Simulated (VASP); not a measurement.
# NbGaSe3 (P6/mmm) in VASP: single point with PBE

Aim: the single point of NbGaSe3 with PBE.

All numbers are computed with VASP 6.6.1; they aren't measurements. Logs are shortened: lines on timing, memory, paths and dates and some standing lists are left out, and cuts for length are marked.

## Step 1: The cell of the first run

It takes space group P6/mmm (No. 191, hexagonal). The conventional cell has a = 5.694 Å, b = 5.694 Å, c = 5.085 Å, α = 90.00°, β = 90.00°, γ = 120.00°. Nb (site symmetry 6/mmm) has 2 Ga at 2.54 Å within 3.4 Å. Ga (site symmetry 6/mmm) has 2 Nb at 2.54 Å and 6 Se at 2.85 Å within 3.4 Å. Se (site symmetry mmm) has 2 Ga at 2.85 Å and 4 Se at 2.85 Å and 4 Nb at 3.82 Å within 3.9 Å.

The cell was generated, and may not be a known phase.

## Step 2: Single point, PBE, collinear spin

Input file INCAR:

```
SYSTEM = NbGaSe3
ALGO = Normal
EDIFF = 1E-6
ENCUT = 520
GGA = PE
ISIF = 2
ISMEAR = 0
ISPIN = 2
KPAR = 4
LASPH = .True.
LCHARG = .False.
LMAXMIX = 4
LORBIT = 11
LREAL = .False.
LWAVE = .False.
MAGMOM = 1.88 0 0 0 0
NBANDS = 34
NELM = 150
PREC = Accurate
SIGMA = 0.1
```

Input file KPOINTS:

```
k-points
0
Gamma
  12 12 8
  0 0 0
```

Input file POSCAR:

```
NbGaSe3
1.0
    5.6942363364      0.0000000000      0.0000000000
   -2.8471181682      4.9313533225      0.0000000000
    0.0000000000      0.0000000000      5.0852056895
Nb Ga Se
1 1 3
Direct
    0.0000000000      0.0000000000      0.5000000000
    0.0000000000      0.0000000000      0.0000000000
    0.5000000000      0.0000000000      0.0000000000
    0.0000000000      0.5000000000      0.0000000000
    0.5000000000      0.5000000000      0.0000000000
```

Potentials or basis: VASP PAW PBE potentials, release 64 (Nb_sv, Ga_d, Se).

Command:

```bash
> cat potpaw_PBE.64/Nb_sv/POTCAR potpaw_PBE.64/Ga_d/POTCAR potpaw_PBE.64/Se/POTCAR > POTCAR
> mpirun -np 4 vasp_std > vasp.out
```

OUTCAR:

```text
SYSTEM = NbGaSe3
   EDIFF = 1E-6
   ENCUT = 520
   GGA = PE
   ISIF = 2
   ISMEAR = 0
   ISPIN = 2
   LASPH = .True.
   LORBIT = 11
   LREAL = .False.
   NELM = 150
   PREC = Accurate

 ion  position               nearest neighbor table
   1  0.000  0.000  0.500-   2 2.54   2 2.54
   2  0.000  0.000  0.000-   1 2.54   1 2.54   3 2.85   3 2.85   4 2.85   4 2.85   5 2.85   5 2.85

   3  0.500  0.000  0.000-   2 2.85   2 2.85
   4  0.000  0.500  0.000-   2 2.85   2 2.85
   5  0.500  0.500  0.000-   2 2.85   2 2.85

  LATTYP: Found a hexagonal cell.
 ALAT       =     5.6942363364
 C/A-ratio  =     0.8930443679

  Lattice vectors:

 A1 = (   5.6942363364,   0.0000000000,   0.0000000000)
 A2 = (  -2.8471181682,   4.9313533225,   0.0000000000)
 A3 = (   0.0000000000,   0.0000000000,   5.0852056895)

Analysis of symmetry for initial positions (statically):
=====================================================================
 Subroutine PRICEL returns:
 Original cell was already a primitive cell.

 Routine SETGRP: Setting up the symmetry group for a
 hexagonal supercell.

 Subroutine GETGRP returns: Found 24 space group operations
 (whereof 24 operations were pure point group operations)
 out of a pool of 24 trial point group operations.

The static configuration has the point symmetry D_6h.

Analysis of symmetry for dynamics (positions and initial velocities):
=====================================================================
 Subroutine PRICEL returns:
 Original cell was already a primitive cell.

 Routine SETGRP: Setting up the symmetry group for a
 hexagonal supercell.

 Subroutine GETGRP returns: Found 24 space group operations
 (whereof 24 operations were pure point group operations)
 out of a pool of 24 trial point group operations.

The dynamic configuration has the point symmetry D_6h.

Analysis of structural, dynamic, and magnetic symmetry:
=====================================================================
 Subroutine PRICEL returns:
 Original cell was already a primitive cell.

 Routine SETGRP: Setting up the symmetry group for a
 hexagonal supercell.

 Subroutine GETGRP returns: Found 24 space group operations
 (whereof 24 operations were pure point group operations)
 out of a pool of 24 trial point group operations.

The overall configuration has the point symmetry D_6h.

 Subroutine INISYM returns: Found 24 space group operations
 (whereof 24 operations are pure point group operations),
 and found     1 'primitive' translations

----------------------------------------------------------------------------------------

                                     Primitive cell
[... 131 lines left out ...]
  volume of cell :      142.79
 maximum number of plane-waves:      3875
   NGX = 21   NGY = 21   NGZ = 19

 number of electron      43.9999996 magnetization       2.5218135

 Free energy of the ion-electron system (eV)
  ---------------------------------------------------
  ext. energy  EPLUGINS =         0.00000000
  ---------------------------------------------------
  free energy    TOTEN  =       -18.69671204 eV

  energy without entropy =      -18.67277499  energy(sigma->0) =      -18.68474352

 E-fermi :   3.3720     XC(G=0):  -8.8176

 val. band max:        3.3709038158   @ k =   0.1667   0.1667   0.2500
 cond. band min:       3.3759792079   @ k =   0.4167   0.0833   0.1250
 fundamental gap:      0.0050753921
 Fermi energy:         3.3719942769

 spin component 1

 k-point     1 :       0.0000    0.0000    0.0000
  band No.  band energies     occupation
      1     -52.3895      1.00000
      2     -28.6371      1.00000
      3     -28.6371      1.00000
      4     -28.4878      1.00000
      5     -11.7207      1.00000
      6     -11.4109      1.00000
[... 877 lines left out ...]
     33      10.2682      0.00000
     34      10.3774      0.00000

 [... further k-points ...]

 spin component 2

 k-point     1 :       0.0000    0.0000    0.0000
  band No.  band energies     occupation
      1     -51.0398      1.00000
      2     -27.2004      1.00000
      3     -26.9531      1.00000
      4     -26.9531      1.00000
      5     -11.7844      1.00000
      6     -11.4155      1.00000
[... 877 lines left out ...]
     33      10.4201      0.00000
     34      10.5322      0.00000

 [... further k-points ...]

------------------------ aborting loop because EDIFF is reached ----------------------------------------

  FORCE on cell =-STRESS in cart. coord.  units (eV):
  Direction    XX          YY          ZZ          XY          YZ          ZX
  --------------------------------------------------------------------------------------
  -------------------------------------------------------------------------------------
  Total        0.0444688      0.0444688      0.0472286      0.0000000      0.0000000      0.0000000
  in kB        0.4989491      0.4989491      0.5299140      0.0000000      0.0000000      0.0000000
  external PRESSURE =       0.5092707 kB  Pullay stress =       0.0000000 kB

 VOLUME and BASIS-vectors are now :
 -----------------------------------------------------------------------------
  energy-cutoff  :      520.00
  volume of cell :      142.79
      direct lattice vectors                 reciprocal lattice vectors
     5.694236336  0.000000000  0.000000000     0.175616174  0.101392045  0.000000000
    -2.847118168  4.931353322  0.000000000     0.000000000  0.202784091  0.000000000
     0.000000000  0.000000000  5.085205690     0.000000000  0.000000000  0.196648879

 POSITION                                       TOTAL-FORCE (eV/Angst)
 -----------------------------------------------------------------------------------
      0.00000      0.00000      2.54260         0.000000      0.000000      0.000000
      0.00000      0.00000      0.00000         0.000000      0.000000      0.000000
      2.84712      0.00000      0.00000         0.000000      0.000000      0.000000
     -1.42356      2.46568      0.00000        -0.000000      0.000000      0.000000
      1.42356      2.46568      0.00000        -0.000000      0.000000      0.000000
 -----------------------------------------------------------------------------------
    total drift:                                0.000000      0.000000     -0.000000

  FREE ENERGIE OF THE ION-ELECTRON SYSTEM (eV)
  ---------------------------------------------------
  free  energy   TOTEN  =       -18.6967120403 eV

  energy  without entropy=      -18.6727749925  energy(sigma->0) =      -18.68474352

 total charge

# of ion       s       p       d       tot
------------------------------------------
    1        2.115   5.904   2.636  10.655
    2        1.040   0.659   9.993  11.692
    3        1.529   2.101   0.044   3.675
    4        1.529   2.101   0.044   3.675
    5        1.529   2.101   0.044   3.675
--------------------------------------------------
tot          7.744  12.866  12.761  33.371

 magnetization (x)

# of ion       s       p       d       tot
------------------------------------------
    1        0.032   0.015   1.941   1.988
    2       -0.028   0.021   0.014   0.006
    3        0.002  -0.094   0.001  -0.091
    4        0.002  -0.094   0.001  -0.091
    5        0.002  -0.094   0.001  -0.091
--------------------------------------------------
tot          0.009  -0.245   1.958   1.722
```

OSZICAR:

```text
N       E                     dE             d eps       ncg     rms          rms(c)
DAV:   1     0.406350541370E+03    0.40635E+03   -0.19807E+04 13860   0.139E+03
DAV:   2     0.363684411475E+02   -0.36998E+03   -0.34926E+03 14074   0.428E+02
DAV:   3    -0.164199537880E+02   -0.52788E+02   -0.50011E+02 20528   0.128E+02
[... 10 lines left out ...]
DAV:  14    -0.186966786763E+02   -0.13824E-03   -0.31018E-04 15754   0.920E-02    0.351E-02
DAV:  15    -0.186967005763E+02   -0.21900E-04   -0.44973E-05 14588   0.406E-02    0.155E-02
DAV:  16    -0.186967080504E+02   -0.74741E-05   -0.11107E-05 15704   0.181E-02    0.795E-03
DAV:  17    -0.186967105417E+02   -0.24913E-05   -0.33279E-06 13498   0.981E-03    0.336E-03
DAV:  18    -0.186967116150E+02   -0.10733E-05   -0.17636E-06 12006   0.566E-03    0.192E-03
DAV:  19    -0.186967120403E+02   -0.42528E-06   -0.57977E-07 10882   0.348E-03
   1 F= -.18696712E+02 E0= -.18684744E+02  d E =-.239370E-01  mag=     2.5217
```

stdout:

```text
POSCAR found type information on POSCAR NbGaSe
 POSCAR found :  3 types and       5 ions
 scaLAPACK will be used
 LDA part: xc-table for (Slater+PW92), standard interpolation
 POSCAR, INCAR and KPOINTS ok, starting setup
 FFT: planning ... GRIDC
 FFT: planning ... GRID_SOFT
 FFT: planning ... GRID
 WAVECAR not read
 entering main loop
```

Wall time 7.4 min (4 MPI ranks of Oxide Virtual Turin-like, shared host); peak memory 0.79 GiB.

What came out:

- Free energy: -18.6967 eV
- Pressure: 0.1 GPa
- Net moment: 2.52 μB per cell
- Site moments: Nb +1.99; Ga +0.01; Se -0.09 μB
- Valence electrons inside the program's atomic spheres: Nb 10.65; Ga 11.69; Se 3.67

Levels at points of the mesh, in eV from the Fermi level:
Spin up:
```tsv
k point	band 19	band 20	band 21	band 22	band 23	band 24	band 25	band 26	band 27	band 28
(0.00, 0.00, 0.00)	-0.78	-0.78	-0.67	-0.67	-0.39	-0.39	1.35	2.19	2.49	2.49
(0.50, 0.00, 0.00)	-1.88	-1.51	-1.19	-0.50	0.01	0.19	0.25	0.59	1.30	1.39
(0.00, 0.00, 0.50)	-1.68	-1.68	-0.10	-0.10	0.48	0.48	1.20	1.37	2.75	2.75
(0.50, 0.00, 0.50)	-1.99	-1.89	-1.38	-1.09	-0.33	-0.32	0.14	0.15	0.83	2.56
```
Spin down:
| k point | band 17 | band 18 | band 19 | band 20 | band 21 | band 22 | band 23 | band 24 | band 25 | band 26 |
| --- | --- | --- | --- | --- | --- | --- | --- | --- | --- | --- |
| (0.00, 0.00, 0.00) | -3.85 | -0.95 | -0.95 | 0.55 | 0.88 | 0.88 | 1.20 | 1.61 | 1.61 | 2.48 |
| (0.50, 0.00, 0.00) | -2.36 | -2.17 | -1.92 | -1.27 | -0.85 | 1.28 | 1.46 | 1.59 | 1.71 | 1.78 |
| (0.00, 0.00, 0.50) | -4.71 | -1.45 | -1.45 | -1.26 | 1.22 | 1.32 | 1.32 | 2.16 | 2.16 | 2.52 |
| (0.50, 0.00, 0.50) | -3.33 | -2.08 | -1.91 | -1.45 | -1.42 | 0.08 | 0.10 | 1.54 | 1.57 | 1.71 |
